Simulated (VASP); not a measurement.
# GeC2N4 (Pm) in VASP: single point with PBE

Aim: the single point of GeC2N4 with PBE.

Everything below comes from runs of VASP 6.6.1. Logs are shortened: lines on timing, memory, paths and dates and some standing lists are left out, and cuts for length are marked.

## Step 1: The cell of the first run

Symmetry: Pm, No. 6, monoclinic system. Conventional cell: a = 6.875 Å, b = 2.645 Å, c = 6.894 Å, α = 90.00°, β = 117.66°, γ = 90.00°. Within 1.9 Å of C (site symmetry m) lie 4 N at 1.40 to 1.54 Å. C (site symmetry m) has 4 N at 1.40 to 1.59 Å within 1.9 Å. Within 2.0 Å of C (site symmetry m) lie 4 N at 1.49 to 1.56 Å. C (site symmetry m) has 4 N at 1.46 to 1.59 Å within 1.9 Å. Within 2.3 Å of Ge (site symmetry m) lie 4 N at 1.76 to 1.82 Å. Within 2.3 Å of Ge (site symmetry m) lie 4 N at 1.73 to 1.86 Å. N (site symmetry m) has 3 C at 1.43 to 1.55 Å within 1.9 Å. Within 1.9 Å of N (site symmetry m) lie 1 C at 1.46 Å and 2 Ge at 1.79 to 1.82 Å.

## Step 2: Single point, PBE

File INCAR:

```
PREC = Accurate
ENCUT = 520
EDIFF = 1E-7
ISMEAR = -1
SIGMA = 0.02
LREAL = F
LASPH = T
NELM = 100
ALGO = Normal
ISIF = 2
LWAVE = F
LCHARG = F
GGA = PE
NBANDS = 55
```

File KPOINTS:

```
regular mesh
0
Gamma
  4 10 4
```

File POSCAR:

```
GeC2N4
1.0
    7.1268372310      0.0000000000     -0.0104895331
    0.0000000000      2.6453451806      0.0000000000
   -3.5727836775      0.0000000000      5.8958779962
C Ge N
4 2 8
Direct
    0.5594608894      0.5000000000      0.8093625341
    0.2451433752      0.5000000000      0.4079961728
    0.1968942408      0.5000000000      0.7736674432
    0.3982300982      0.0000000000      0.1743841146
    0.8329235484      0.0000000000      0.2224508085
    0.7714302234      0.0000000000      0.6195907596
    0.3283706534      0.5000000000      0.6509751651
    0.6369771070      0.0000000000      0.3171529837
    0.7143775601      0.5000000000      0.7427113574
    0.5989094707      0.0000000000      0.9391130827
    0.0617885186      0.0000000000      0.6912478662
    1.0152240271      0.5000000000      0.2740044971
    0.3326139656      0.0000000000      0.3516231413
    0.3076563223      0.5000000000      0.0257200737
```

Potentials or basis: VASP PAW PBE potentials, release 64 (C, Ge_d, N).

Started as:

```
$ cat potpaw_PBE.64/C/POTCAR potpaw_PBE.64/Ge_d/POTCAR potpaw_PBE.64/N/POTCAR > POTCAR
$ mpirun -np 1 vasp_std > vasp.out
```

OUTCAR:

```text
PREC = Accurate
   ENCUT = 520
   EDIFF = 1E-7
   ISMEAR = -1
   LREAL = F
   LASPH = T
   NELM = 100
   ISIF = 2
   GGA = PE

 ion  position               nearest neighbor table
   1  0.559  0.500  0.809-   9 1.40   7 1.43  10 1.54  10 1.54
   2  0.245  0.500  0.408-  12 1.40   7 1.46  13 1.59  13 1.59
   3  0.197  0.500  0.774-  14 1.49   7 1.55  11 1.56  11 1.56
   4  0.398  0.000  0.174-   8 1.46  13 1.52  14 1.59  14 1.59
   5  0.833  0.000  0.222-  12 1.76  12 1.76  10 1.79   8 1.82
   6  0.771  0.000  0.620-   9 1.73   9 1.73   8 1.79  11 1.86
   7  0.328  0.500  0.651-   1 1.43   2 1.46   3 1.55
   8  0.637  0.000  0.317-   4 1.46   6 1.79   5 1.82
   9  0.714  0.500  0.743-   1 1.40   6 1.73   6 1.73
  10  0.599  0.000  0.939-   1 1.54   1 1.54   5 1.79
  11  0.062  0.000  0.691-   3 1.56   3 1.56   6 1.86
  12  0.015  0.500  0.274-   2 1.40   5 1.76   5 1.76
  13  0.333  0.000  0.352-   4 1.52   2 1.59   2 1.59
  14  0.308  0.500  0.026-   3 1.49   4 1.59   4 1.59

  LATTYP: Found a simple monoclinic cell.
 ALAT       =     6.8752522879
 B/A-ratio  =     0.3847633614
 C/A-ratio  =     1.0027154949
 COS(beta)  =    -0.4641951501

  Lattice vectors:

 A1 = (   3.5540535535,   0.0000000000,   5.8853884631)
 A2 = (   0.0000000000,  -2.6453451806,   0.0000000000)
 A3 = (   3.5727836775,   0.0000000000,  -5.8958779962)

Analysis of symmetry for initial positions (statically):
=====================================================================
 Subroutine PRICEL returns:
 Original cell was already a primitive cell.

 Routine SETGRP: Setting up the symmetry group for a
 simple monoclinic supercell.

 Subroutine GETGRP returns: Found  2 space group operations
 (whereof  2 operations were pure point group operations)
 out of a pool of  4 trial point group operations.

The static configuration has the point symmetry C_1h.

Analysis of symmetry for dynamics (positions and initial velocities):
=====================================================================
 Subroutine PRICEL returns:
 Original cell was already a primitive cell.

 Routine SETGRP: Setting up the symmetry group for a
 simple monoclinic supercell.

 Subroutine GETGRP returns: Found  2 space group operations
 (whereof  2 operations were pure point group operations)
 out of a pool of  4 trial point group operations.

The dynamic configuration has the point symmetry C_1h.

 Subroutine INISYM returns: Found  2 space group operations
 (whereof  2 operations are pure point group operations),
 and found     1 'primitive' translations

----------------------------------------------------------------------------------------

                                     Primitive cell

  volume of cell :     111.0555

  direct lattice vectors                    reciprocal lattice vectors
     7.126837231  0.000000000 -0.010489533     0.140439955  0.000000000  0.085103793
     0.000000000  2.645345181  0.000000000     0.000000000  0.378022501  0.000000000
    -3.572783677  0.000000000  5.895877996     0.000249861  0.000000000  0.169761433

  length of vectors
     7.126844950  2.645345181  6.893922001     0.164213387  0.378022501  0.169761617

  position of ions in fractional coordinates (direct lattice)
     0.559460889  0.500000000  0.809362534
     0.245143375  0.500000000  0.407996173
     0.196894241  0.500000000  0.773667443
     0.398230098  0.000000000  0.174384115
     0.832923548  0.000000000  0.222450808
     0.771430223  0.000000000  0.619590760
     0.328370653  0.500000000  0.650975165
     0.636977107  0.000000000  0.317152984
     0.714377560  0.500000000  0.742711357
     0.598909471  0.000000000  0.939113083
     0.061788519  0.000000000  0.691247866
     0.015224027  0.500000000  0.274004497
     0.332613966  0.000000000  0.351623141
     0.307656322  0.500000000  0.025720074

  ion indices of the primitive-cell ions
   primitive index   ion index
                 1           1
                 2           2
                 3           3
                 4           4
                 5           5
                 6           6
                 7           7
                 8           8
                 9           9
                10          10
                11          11
                12          12
                13          13
                14          14

----------------------------------------------------------------------------------------

 KPOINTS: regular mesh

Automatic generation of k-mesh.
 Grid dimensions read from file:
 generate k-points for:    4   10    4

 Generating k-lattice:

  Cartesian coordinates                     Fractional coordinates (reciprocal lattice)
     0.035109989  0.000000000  0.021275948     0.250000000  0.000000000  0.000000000
     0.000000000  0.037802250  0.000000000     0.000000000  0.100000000  0.000000000
     0.000062465  0.000000000  0.042440358     0.000000000  0.000000000  0.250000000

  Length of vectors
     0.041053347  0.037802250  0.042440404

  Shift w.r.t. Gamma in fractional coordinates (k-lattice)
     0.000000000  0.000000000  0.000000000

 Subroutine IBZKPT returns following result:
 ===========================================

 Found     60 irreducible k-points:

 Following reciprocal coordinates:
            Coordinates               Weight
  0.000000  0.000000  0.000000      1.000000
  0.250000  0.000000  0.000000      2.000000
  0.500000  0.000000  0.000000      1.000000
  0.000000  0.100000  0.000000      2.000000
  0.250000  0.100000  0.000000      4.000000
  0.500000  0.100000  0.000000      2.000000
[... 16 lines left out ...]
  0.000000  0.100000  0.250000      4.000000
  0.250000  0.100000  0.250000      4.000000
 [... further k-points ...]
   k-points           NKPTS =     60   k-points in BZ     NKDIM =     60   number of bands    NBANDS=     55
   number of dos      NEDOS =    301   number of ions     NIONS =     14
   total plane-waves  NPLWV =  58320
   dimension x,y,z NGX =    54 NGY =   20 NGZ =   54
   dimension x,y,z NGXF=   108 NGYF=   40 NGZF=  108
   ions per type =               4   2   8
   NGX,Y,Z   is equivalent  to a cutoff of  12.60, 12.57, 13.02 a.u.
   NGXF,Y,Z  is equivalent  to a cutoff of  25.19, 25.14, 26.04 a.u.
 SYSTEM =  unknown system
   PREC   = accura    normal or accurate (medium, high low for compatibility)
   ISTART =      0    job   : 0-new  1-cont  2-samecut
   ICHARG =      2    charge: 1-file 2-atom 10-const
   ISPIN  =      1    spin polarized calculation?
   LNONCOLLINEAR =      F non collinear calculations
   LSORBIT =      F    spin-orbit coupling
   LASPH  =      T    aspherical Exc in radial PAW
   ENCUT  =  520.0 eV  38.22 Ry    6.18 a.u.  13.25  4.92 12.82*2*pi/ulx,y,z
   NELM   =    100;   NELMIN=  2; NELMDL= -5     # of ELM steps
   EDIFF  = 0.1E-06   stopping-criterion for ELM
   LREAL  =      F    real-space projection
   EDIFFG = 0.1E-05   stopping-criterion for IOM
   NSW    =      0    number of steps for IOM
   IBRION =     -1    ionic relax: 0-MD 1-quasi-New 2-CG
   NFREE  =      0    steps in history (QN), initial steepest desc. (CG)
   ISIF   =      2    stress and relaxation
   ISYM   =      2    0-nonsym 1-usesym 2-fastsym
   POTIM  = 0.5000    time-step for ionic-motion
   TEBEG  =    0.0;   TEEND  =   0.0 temperature during run
   PSTRESS=    0.0 pullay stress
   NELECT =      84.0000    total number of electrons
   NUPDOWN=      -1.0000    fix difference up-down
   EMIN   =  10.00;   EMAX   =-10.00  energy-range for DOS
   EFERMI =   0.00;   METHOD = LEGACY
   ISMEAR =    -1;   SIGMA  =   0.02  broadening in eV -4-tet -1-fermi 0-gaus
   EFERMI_NEDOS =   21; number of points for ismear=-14 and -15
   IALGO  =     38    algorithm
   IMIX   =      4    mixing-type and parameters
     AMIX     =   0.40;   BMIX     =  1.00
     AMIX_MAG =   1.60;   BMIX_MAG =  1.00
  volume/ion in A,a.u.               =       7.93        53.53
  Fermi-wavevector in a.u.,A,eV,Ry     =   1.491607  2.818729 30.271504  2.224893
  Thomas-Fermi vector in A             =   2.604241
   LORBIT       =      0    0 simple, 1 ext, 2 COOP (PROOUT), +10 PAW based schemes
   GGA     = PE    functional components
   LHFCALC =     F    Hartree Fock is set to
   AEXX    =    0.0000 exact exchange contribution
   IVDW    =     0    specifies the selected vdW correction
   LEPSILON=     F    determine dielectric tensor
   LRPA    =     F    only Hartree local field effects (RPA)
 non-spin polarized calculation
  energy-cutoff  :      520.00
  volume of cell :      111.06
 maximum number of plane-waves:      3020
 NGX is ok and might be reduce to    54
   NGX = 27   NGY =  9   NGZ = 25

 number of electron      83.9999994 magnetization

 Free energy of the ion-electron system (eV)
  ---------------------------------------------------
  ext. energy  EPLUGINS =         0.00000000
  ---------------------------------------------------
  free energy    TOTEN  =      -102.64844760 eV

  energy without entropy =     -102.64844760  energy(sigma->0) =     -102.64844760

 E-fermi :   8.0651     XC(G=0): -12.1139

 val. band max:        7.5567924148   @ k =   0.0000   0.0000   0.0000
 cond. band min:       9.9602249596   @ k =   0.0000   0.0000   0.0000
 fundamental gap:      2.4034325448
 Fermi energy:         8.0651001000

 k-point     1 :       0.0000    0.0000    0.0000
  band No.  band energies     occupation
      1     -17.8030      2.00000
      2     -17.7552      2.00000
      3     -17.4955      2.00000
      4     -17.4906      2.00000
      5     -17.3913      2.00000
      6     -17.3764      2.00000
[... 46 lines left out ...]
     53      14.5781      0.00000
     54      15.1918      0.00000

 k-point     2 :       0.2500    0.0000    0.0000
  band No.  band energies     occupation
      1     -17.8030      2.00000
      2     -17.7556      2.00000
      3     -17.4953      2.00000
      4     -17.4906      2.00000
      5     -17.3913      2.00000
      6     -17.3766      2.00000
[... 46 lines left out ...]
     53      14.5157      0.00000
     54      15.3095      0.00000

 k-point     3 :       0.5000    0.0000    0.0000
  band No.  band energies     occupation
      1     -17.8030      2.00000
      2     -17.7560      2.00000
      3     -17.4951      2.00000
      4     -17.4906      2.00000
      5     -17.3913      2.00000
      6     -17.3768      2.00000
[... 46 lines left out ...]
     53      14.6006      0.00000
     54      15.7027      0.00000
[... 1084 lines left out ...]
 k-point    23 :       0.0000    0.1000    0.2500
  band No.  band energies     occupation
      1     -17.7760      2.00000
      2     -17.7255      2.00000
      3     -17.5102      2.00000
      4     -17.4913      2.00000
      5     -17.4133      2.00000
      6     -17.3807      2.00000
[... 46 lines left out ...]
     53      14.8815      0.00000
     54      15.1036      0.00000

 k-point    24 :       0.2500    0.1000    0.2500
  band No.  band energies     occupation
      1     -17.7760      2.00000
      2     -17.7260      2.00000
      3     -17.5101      2.00000
      4     -17.4911      2.00000
      5     -17.4133      2.00000
      6     -17.3809      2.00000
[... 46 lines left out ...]
     53      15.0000      0.00000
     54      15.2362      0.00000

 [... further k-points ...]

 [bands above 54 left out]

------------------------ aborting loop because EDIFF is reached ----------------------------------------

  FORCE on cell =-STRESS in cart. coord.  units (eV):
  Direction    XX          YY          ZZ          XY          YZ          ZX
  --------------------------------------------------------------------------------------
  -------------------------------------------------------------------------------------
  Total        4.6308013      3.9038668      3.9069281      0.0000000      0.0000000      0.1228493
  in kB       66.8077087     56.3203591     56.3645247      0.0000000      0.0000000      1.7723236
  external PRESSURE =      59.8308641 kB  Pullay stress =       0.0000000 kB

 VOLUME and BASIS-vectors are now :
 -----------------------------------------------------------------------------
  energy-cutoff  :      520.00
  volume of cell :      111.06
      direct lattice vectors                 reciprocal lattice vectors
     7.126837231  0.000000000 -0.010489533     0.140439955  0.000000000  0.085103793
     0.000000000  2.645345181  0.000000000     0.000000000  0.378022501  0.000000000
    -3.572783677  0.000000000  5.895877996     0.000249861  0.000000000  0.169761433

 POSITION                                       TOTAL-FORCE (eV/Angst)
 -----------------------------------------------------------------------------------
      1.09551      1.32267      4.76603        -0.013960      0.000000      0.146194
      0.28941      1.32267      2.40292         0.116544      0.000000      0.017365
     -1.36091      1.32267      4.55938        -0.068506      0.000000      0.018677
      2.21508      0.00000      1.02397        -0.050156      0.000000     -0.086914
      5.14134      0.00000      1.30281        -0.019278      0.000000      0.131374
      3.28419      0.00000      3.64494         0.110011      0.000000     -0.029018
      0.01445      1.32267      3.83463        -0.131369      0.000000     -0.037806
      3.40651      0.00000      1.86321        -0.186036      0.000000     -0.215778
      2.43771      1.32267      4.37144        -0.195363      0.000000      0.290635
      0.91308      0.00000      5.53061        -0.132675      0.000000     -0.241775
     -2.02932      0.00000      4.07486         0.235223      0.000000      0.035797
     -0.87046      1.32267      1.61534         0.336662      0.000000      0.003055
      1.11421      0.00000      2.06964         0.004380      0.000000     -0.013396
      2.10072      1.32267      0.14842        -0.005478      0.000000     -0.018410
 -----------------------------------------------------------------------------------
    total drift:                                0.000172      0.000000     -0.000007

  FREE ENERGIE OF THE ION-ELECTRON SYSTEM (eV)
  ---------------------------------------------------
  free  energy   TOTEN  =      -102.6484475994 eV

  energy  without entropy=     -102.6484475994  energy(sigma->0) =     -102.64844760
```

It took 6.7 min on 1 thread of Oxide Virtual Turin-like, shared host; peak memory 0.37 GiB.

Results:

```
Free energy            : -102.6484 eV
Pressure               : 6.0 GPa
Largest force          : 0.350 eV/Å
Band gap on the k mesh : 2.40 eV, direct
```

Forces in eV/Å, atoms in the order of the input:
```
C   -0.014  0.000  0.146
C    0.117  0.000  0.017
C   -0.069  0.000  0.019
C   -0.050  0.000 -0.087
Ge  -0.019  0.000  0.131
Ge   0.110  0.000 -0.029
N   -0.131  0.000 -0.038
N   -0.186  0.000 -0.216
N   -0.195  0.000  0.291
N   -0.133  0.000 -0.242
N    0.235  0.000  0.036
N    0.337  0.000  0.003
N    0.004  0.000 -0.013
N   -0.005  0.000 -0.018
```

Stress tensor (GPa, compression positive):
```
6.68 0.00 0.18
0.00 5.63 0.00
0.18 0.00 5.64
```

Levels at points of the mesh, in eV from the valence-band top:
| k point | band 38 | band 39 | band 40 | band 41 | band 42 | band 43 | band 44 | band 45 | band 46 | band 47 |
| --- | --- | --- | --- | --- | --- | --- | --- | --- | --- | --- |
| (0.00, 0.00, 0.00) | -1.41 | -0.88 | -0.41 | -0.27 | 0.00 | 2.40 | 2.59 | 2.91 | 3.36 | 4.29 |
| (0.50, 0.00, 0.00) | -1.91 | -1.56 | -0.29 | -0.13 | -0.06 | 2.58 | 2.80 | 2.89 | 3.77 | 4.43 |
| (0.00, 0.50, 0.00) | -2.23 | -1.87 | -1.73 | -1.55 | -1.38 | 2.78 | 3.18 | 4.42 | 5.28 | 5.62 |
| (0.50, 0.50, 0.00) | -2.30 | -1.99 | -1.64 | -1.58 | -1.08 | 3.06 | 3.55 | 4.15 | 4.82 | 5.22 |
| (0.00, 0.00, 0.50) | -1.74 | -1.17 | -0.59 | -0.14 | -0.07 | 2.46 | 2.78 | 2.91 | 3.89 | 4.45 |
| (0.50, 0.00, 0.50) | -1.81 | -1.54 | -0.43 | -0.15 | -0.09 | 2.61 | 2.72 | 2.99 | 3.91 | 4.61 |
| (0.00, 0.50, 0.50) | -2.21 | -1.99 | -1.69 | -1.35 | -0.97 | 2.75 | 3.78 | 4.14 | 4.53 | 4.92 |
| (0.50, 0.50, 0.50) | -1.99 | -1.78 | -1.67 | -1.32 | -0.92 | 2.70 | 3.64 | 3.97 | 4.58 | 5.30 |

A k mesh can miss the band edges. PBE gaps usually lie below the measured ones, often by a third to a half.
